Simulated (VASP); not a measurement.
# SnTeSe in VASP: relaxation of cell and atoms with PBE

Aim: the relaxation of cell and atoms of SnTeSe with PBE.

All numbers are computed with VASP 6.6.1; they aren't measurements. Logs are shortened: lines on timing, memory, paths and dates and some standing lists are left out, and cuts for length are marked.

## (1) The cell of the first run

The cell holds a slab with vacuum, 3 atoms: a = 3.597 Å, b = 3.597 Å, c = 18.000 Å, α = 90.00°, β = 90.00°, γ = 120.00°.

## (2) Relaxation of cell and atoms, PBE

INCAR reads:

```
SYSTEM = SnTeSe
PREC = Accurate ; ENCUT = 500
EDIFF = 1E-7 ; ISMEAR = -1
SIGMA = 0.02 ; LREAL = .False.
LASPH = .True. ; NELM = 120
ALGO = Normal ; ISIF = 3
LWAVE = .False. ; LCHARG = .False.
LDIPOL = .True. ; IDIPOL = 3
DIPOL = 0.5 0.5 0.500 ; GGA = PE
IBRION = 2 ; NSW = 80
EDIFFG = -0.005 ; GGA_COMPAT = .False.
NELMIN = 4 ; NELMDL = -8
LATTICE_CONSTRAINTS = .TRUE. .TRUE. .FALSE.
```

KPOINTS reads:

```
Automatic mesh
0
Gamma
  12 12 1
  0 0 0
```

POSCAR reads:

```
SnTeSe
1.0
    3.5972121350      0.0000000000      0.0000000000
   -1.7986060675      3.1152770917      0.0000000000
    0.0000000000      0.0000000000     18.0000000000
Sn Se Te
1 1 1
Direct
    0.3333333333      0.6666666667      0.5000000000
    0.6666666667      0.3333333333      0.5975621839
    0.6666666667      0.3333333333      0.4024378161
```

Potentials or basis: VASP PAW PBE potentials, release 64 (Sn_d, Se, Te).

Launch:

```sh
> cat potpaw_PBE.64/Sn_d/POTCAR potpaw_PBE.64/Se/POTCAR potpaw_PBE.64/Te/POTCAR > POTCAR
> mpirun -np 1 vasp_std > vasp.out
```

OUTCAR:

```text
SYSTEM = SnTeSe
   PREC = Accurate
   ENCUT = 500
   EDIFF = 1E-7
   ISMEAR = -1
   LREAL = .False.
   LASPH = .True.
   NELM = 120
   ISIF = 3
   GGA = PE
   IBRION = 2
   NSW = 80
   EDIFFG = -0.005
   NELMIN = 4
   NELMDL = -8

 ion  position               nearest neighbor table
   1  0.333  0.667  0.500-   2 2.72   3 2.72   2 2.72   3 2.72   2 2.72   3 2.72
   2  0.667  0.333  0.598-   1 2.72   1 2.72   1 2.72
   3  0.667  0.333  0.402-   1 2.72   1 2.72   1 2.72

  LATTYP: Found a hexagonal cell.
 ALAT       =     3.5972121350
 C/A-ratio  =     5.0038750356

  Lattice vectors:

 A1 = (   3.5972121350,   0.0000000000,   0.0000000000)
 A2 = (  -1.7986060675,   3.1152770917,   0.0000000000)
 A3 = (   0.0000000000,   0.0000000000,  18.0000000000)

Analysis of symmetry for initial positions (statically):
=====================================================================
 Subroutine PRICEL returns:
 Original cell was already a primitive cell.

 Routine SETGRP: Setting up the symmetry group for a
 hexagonal supercell.

 Subroutine GETGRP returns: Found  6 space group operations
 (whereof  6 operations were pure point group operations)
 out of a pool of 24 trial point group operations.

The static configuration has the point symmetry C_3v.

Analysis of symmetry for dynamics (positions and initial velocities):
=====================================================================
 Subroutine PRICEL returns:
 Original cell was already a primitive cell.

 Routine SETGRP: Setting up the symmetry group for a
 hexagonal supercell.

 Subroutine GETGRP returns: Found  6 space group operations
 (whereof  6 operations were pure point group operations)
 out of a pool of 24 trial point group operations.

The dynamic configuration has the point symmetry C_3v.

 Subroutine INISYM returns: Found  6 space group operations
 (whereof  6 operations are pure point group operations),
 and found     1 'primitive' translations

----------------------------------------------------------------------------------------

                                     Primitive cell

  volume of cell :     201.7136

  direct lattice vectors                    reciprocal lattice vectors
     3.597212135  0.000000000  0.000000000     0.277993058  0.160499367  0.000000000
    -1.798606067  3.115277092  0.000000000     0.000000000  0.320998733  0.000000000
     0.000000000  0.000000000 18.000000000     0.000000000  0.000000000  0.055555556

  length of vectors
     3.597212135  3.597212135 18.000000000     0.320998733  0.320998733  0.055555556

  position of ions in fractional coordinates (direct lattice)
     0.333333333  0.666666667  0.500000000
     0.666666667  0.333333333  0.597562184
     0.666666667  0.333333333  0.402437816

  ion indices of the primitive-cell ions
   primitive index   ion index
                 1           1
                 2           2
                 3           3

----------------------------------------------------------------------------------------

 KPOINTS: Automatic mesh

Automatic generation of k-mesh.
 Grid dimensions read from file:
 generate k-points for:   12   12    1

 Generating k-lattice:

  Cartesian coordinates                     Fractional coordinates (reciprocal lattice)
     0.023166088  0.013374947  0.000000000     0.083333333  0.000000000  0.000000000
     0.000000000  0.026749894  0.000000000     0.000000000  0.083333333  0.000000000
     0.000000000  0.000000000  0.055555556     0.000000000  0.000000000  1.000000000

  Length of vectors
     0.026749894  0.026749894  0.055555556

  Shift w.r.t. Gamma in fractional coordinates (k-lattice)
     0.000000000  0.000000000  0.000000000

 Subroutine IBZKPT returns following result:
 ===========================================

 Found     19 irreducible k-points:

 Following reciprocal coordinates:
            Coordinates               Weight
  0.000000  0.000000  0.000000      1.000000
  0.083333  0.000000  0.000000      6.000000
  0.166667  0.000000  0.000000      6.000000
  0.250000 -0.000000  0.000000      6.000000
  0.333333  0.000000  0.000000      6.000000
  0.416667 -0.000000  0.000000      6.000000
[... 11 lines left out ...]
  0.333333  0.250000  0.000000     12.000000
  0.333333  0.333333  0.000000      2.000000
   k-points           NKPTS =     19   k-points in BZ     NKDIM =     19   number of bands    NBANDS=     17
   number of dos      NEDOS =    301   number of ions     NIONS =      3
   total plane-waves  NPLWV = 109760
   dimension x,y,z NGX =    28 NGY =   28 NGZ =  140
   dimension x,y,z NGXF=    56 NGYF=   56 NGZF=  280
   ions per type =               1   1   1
   NGX,Y,Z   is equivalent  to a cutoff of  12.94, 12.94, 12.93 a.u.
   NGXF,Y,Z  is equivalent  to a cutoff of  25.88, 25.88, 25.86 a.u.
 SYSTEM =  SnTeSe
   PREC   = accura    normal or accurate (medium, high low for compatibility)
   ISTART =      0    job   : 0-new  1-cont  2-samecut
   ICHARG =      2    charge: 1-file 2-atom 10-const
   ISPIN  =      1    spin polarized calculation?
   LNONCOLLINEAR =      F non collinear calculations
   LSORBIT =      F    spin-orbit coupling
   LASPH  =      T    aspherical Exc in radial PAW
   ENCUT  =  500.0 eV  36.75 Ry    6.06 a.u.   6.56  6.56 32.82*2*pi/ulx,y,z
   NELM   =    120;   NELMIN=  4; NELMDL= -8     # of ELM steps
   EDIFF  = 0.1E-06   stopping-criterion for ELM
   LREAL  =      F    real-space projection
   EDIFFG = -.5E-02   stopping-criterion for IOM
   NSW    =     80    number of steps for IOM
   IBRION =      2    ionic relax: 0-MD 1-quasi-New 2-CG
   NFREE  =      1    steps in history (QN), initial steepest desc. (CG)
   ISIF   =      3    stress and relaxation
   ISYM   =      2    0-nonsym 1-usesym 2-fastsym
   POTIM  = 0.5000    time-step for ionic-motion
   TEBEG  =    0.0;   TEEND  =   0.0 temperature during run
   PSTRESS=    0.0 pullay stress
   NELECT =      26.0000    total number of electrons
   NUPDOWN=      -1.0000    fix difference up-down
   EMIN   =  10.00;   EMAX   =-10.00  energy-range for DOS
   EFERMI =   0.00;   METHOD = LEGACY
   ISMEAR =    -1;   SIGMA  =   0.02  broadening in eV -4-tet -1-fermi 0-gaus
   EFERMI_NEDOS =   21; number of points for ismear=-14 and -15
   IALGO  =     38    algorithm
   IMIX   =      4    mixing-type and parameters
     AMIX     =   0.40;   BMIX     =  1.00
     AMIX_MAG =   1.60;   BMIX_MAG =  1.00
  volume/ion in A,a.u.               =      67.24       453.74
  Fermi-wavevector in a.u.,A,eV,Ry     =   0.826966  1.562739  9.304649  0.683872
  Thomas-Fermi vector in A             =   1.939089
   LORBIT       =      0    0 simple, 1 ext, 2 COOP (PROOUT), +10 PAW based schemes
   GGA     = PE    functional components
   LHFCALC =     F    Hartree Fock is set to
   AEXX    =    0.0000 exact exchange contribution
   IVDW    =     0    specifies the selected vdW correction
   LEPSILON=     F    determine dielectric tensor
   LRPA    =     F    only Hartree local field effects (RPA)
 conjugate gradient relaxation of ions
 non-spin polarized calculation
  energy-cutoff  :      500.00
  volume of cell :      201.71
 maximum number of plane-waves:      5213
 NGX is ok and might be reduce to    28
   NGX = 13   NGY = 13   NGZ = 65

--------------------------------------- Ionic step        1  -------------------------------------------

 number of electron      26.0000001 magnetization

 Free energy of the ion-electron system (eV)
  ---------------------------------------------------
  ext. energy  EPLUGINS =         0.00000000
  ---------------------------------------------------
  free energy    TOTEN  =        -9.41722435 eV

  energy without entropy =       -9.41498643  energy(sigma->0) =       -9.41610539

------------------------ aborting loop because EDIFF is reached ----------------------------------------

  FORCE on cell =-STRESS in cart. coord.  units (eV):
  Direction    XX          YY          ZZ          XY          YZ          ZX
  --------------------------------------------------------------------------------------
  -------------------------------------------------------------------------------------
  Total        7.9082216      7.9082216      7.5156926      0.0000000     -0.0000000      0.0000000
  in kB       62.8136708     62.8136708     59.6958793      0.0000000     -0.0000000      0.0000000
  external PRESSURE =      61.7744070 kB  Pullay stress =       0.0000000 kB
[... 18 lines left out ...]
  FREE ENERGIE OF THE ION-ELECTRON SYSTEM (eV)
  ---------------------------------------------------
  free  energy   TOTEN  =        -9.4172243474 eV

  energy  without entropy=       -9.4149864315  energy(sigma->0) =       -9.41610539

 dipolmoment           0.000000      0.000000     -0.056555 electrons x Angstroem

--------------------------------------- Ionic step        2  -------------------------------------------

 number of electron      25.9999998 magnetization

------------------------ aborting loop because EDIFF is reached ----------------------------------------
[... 63 lines left out ...]
  FREE ENERGIE OF THE ION-ELECTRON SYSTEM (eV)
  ---------------------------------------------------
  free  energy   TOTEN  =       -10.3684675111 eV

  energy  without entropy=      -10.3672952750  energy(sigma->0) =      -10.36788139

 vacuum level on the upper side and lower side of the slab       (xc-potential included)        -0.031        -0.250

[... ionic steps 4 to 26 ...]

--------------------------------------- Ionic step       27  -------------------------------------------

 number of electron      26.0000007 magnetization

------------------------ aborting loop because EDIFF is reached ----------------------------------------
[... 69 lines left out ...]
--------------------------------------- Ionic step       29  -------------------------------------------

 number of electron      26.0000007 magnetization

 dipolmoment           0.000000      0.000000      0.013564 electrons x Angstroem

 Free energy of the ion-electron system (eV)
  ---------------------------------------------------
  ext. energy  EPLUGINS =         0.00000000
  ---------------------------------------------------
  free energy    TOTEN  =       -10.43823636 eV

  energy without entropy =      -10.43558446  energy(sigma->0) =      -10.43691041

 E-fermi :  -1.0828     XC(G=0):  -4.3283

 val. band max:       -1.1434827556   @ k =   0.5000  -0.0000   0.0000
 cond. band min:      -1.0770447216   @ k =   0.4167  -0.0000   0.0000
 fundamental gap:      0.0664380340
 Fermi energy:        -1.0828006640

 k-point     1 :       0.0000    0.0000    0.0000
  band No.  band energies     occupation
      1     -22.5376      2.00000
      2     -22.5376      2.00000
      3     -22.4767      2.00000
      4     -22.4664      2.00000
      5     -22.4664      2.00000
      6     -14.6786      2.00000
[... 359 lines left out ...]
      6     -13.2713      2.00000
[... 9 lines left out ...]
     16       3.5564      0.00000
     17       3.6170      0.00000

------------------------ aborting loop because EDIFF is reached ----------------------------------------

 vacuum level on the upper side and lower side of the slab       (xc-potential included)         0.090        -0.108

  FORCE on cell =-STRESS in cart. coord.  units (eV):
  Direction    XX          YY          ZZ          XY          YZ          ZX
  --------------------------------------------------------------------------------------
  -------------------------------------------------------------------------------------
  Total        0.0026190      0.0026190     -0.0052227      0.0000000      0.0000000      0.0000000
  in kB        0.0190319      0.0190319     -0.0379530      0.0000000      0.0000000      0.0000000
  external PRESSURE =       0.0000369 kB  Pullay stress =       0.0000000 kB
[... 18 lines left out ...]
  FREE ENERGIE OF THE ION-ELECTRON SYSTEM (eV)
  ---------------------------------------------------
  free  energy   TOTEN  =       -10.4382363594 eV

  energy  without entropy=      -10.4355844561  energy(sigma->0) =      -10.43691041

 reached required accuracy - stopping structural energy minimisation

 vacuum level on the upper side and lower side of the slab         4.263         4.059
```

Wall time 34 min (1 thread of Intel Xeon Platinum 8259CL at 2.50GHz (Skylake/Cascade Lake), shared host); peak memory 0.4 GiB.

Results:

```yaml
Free_energy: -10.4382 eV
Relaxed_cell: a = 3.761 Å, b = 3.761 Å, c = 18.000 Å, α = 90.00°, β = 90.00°, γ = 120.00°
Space_group_after_relaxing_to_0.1_Å: P3m1 (No. 156)
Energy_gained_by_relaxing: 340.3 meV/atom
Ionic_steps: 29
Band_gap_on_the_k_mesh: zero (bands 13 and 14 overlap by 1.63 eV)
```

Forces in eV/Å, atoms in the order of the input:
```
Sn   0.000  0.000  0.003
Se   0.000  0.000 -0.001
Te   0.000  0.000 -0.002
```

Step by step:
| step | energy change (eV) | largest force (eV/Å) | pressure (GPa) | volume (Å³) |
| --- | --- | --- | --- | --- |
| 1 | 0.0000 | 3.6182 | 6.18 | 201.71 |
| 2 | -0.8644 | 0.1928 | -1.12 | 256.28 |
| 3 | -0.9512 | 0.3955 | 0.02 | 239.71 |
| 4 | -0.9515 | 0.3593 | -0.05 | 240.51 |
| 5 | -0.9650 | 0.2347 | 0.07 | 237.57 |
| 6 | -0.9693 | 0.2112 | 0.18 | 235.24 |
| 7 | -0.9678 | 0.4608 | 0.43 | 230.61 |
| 8 | -0.9705 | 0.2980 | 0.26 | 233.72 |
| 9 | -0.9707 | 0.3505 | 0.31 | 232.74 |
| 10 | -0.9789 | 0.1639 | 0.11 | 232.16 |
| 11 | -0.9825 | 0.0726 | -0.04 | 231.68 |
| 12 | -0.9879 | 0.3152 | -0.29 | 230.74 |
| 13 | -0.9752 | 0.6711 | -0.82 | 228.86 |
| 14 | -0.9891 | 0.3726 | -0.41 | 230.32 |
| 15 | -0.9921 | 0.3795 | -0.42 | 229.46 |
| 16 | -1.0005 | 0.4294 | -0.44 | 226.89 |
| 17 | -1.0041 | 0.5125 | -0.46 | 221.80 |
| 18 | -1.0049 | 0.4740 | -0.46 | 223.23 |
| 19 | -1.0120 | 0.3682 | -0.33 | 222.05 |
| 20 | -1.0201 | 0.0955 | 0.00 | 219.26 |
| 21 | -1.0202 | 0.0619 | 0.05 | 218.91 |
| 22 | -1.0206 | 0.0425 | 0.03 | 219.31 |
| 23 | -1.0209 | 0.0153 | -0.01 | 220.24 |
| 24 | -1.0209 | 0.0143 | -0.01 | 220.28 |
| 25 | -1.0210 | 0.0113 | -0.01 | 220.37 |
| 26 | -1.0210 | 0.0139 | -0.02 | 220.56 |
| 27 | -1.0210 | 0.0086 | -0.01 | 220.52 |
| 28 | -1.0210 | 0.0059 | -0.01 | 220.51 |
| 29 | -1.0210 | 0.0025 | 0.00 | 220.47 |

Final structure:
```xyz
3
Lattice="3.7608 0.0000 0.0000 -1.8804 3.2569 0.0000 0.0000 0.0000 18.0000" Properties=species:S:1:pos:R:3 pbc="T T T"
Sn    0.0000    2.1713    9.2237
Se    1.8804    1.0856   10.8991
Te    1.8804    1.0856    6.8772
```

Caveat: the relaxation moved the vacuum too, so the length across it says nothing of the material; spin-orbit coupling is left out, which moves the levels of the heavy elements.

The gap in the log of VASP goes by the Fermi energy; the results here count the filled bands.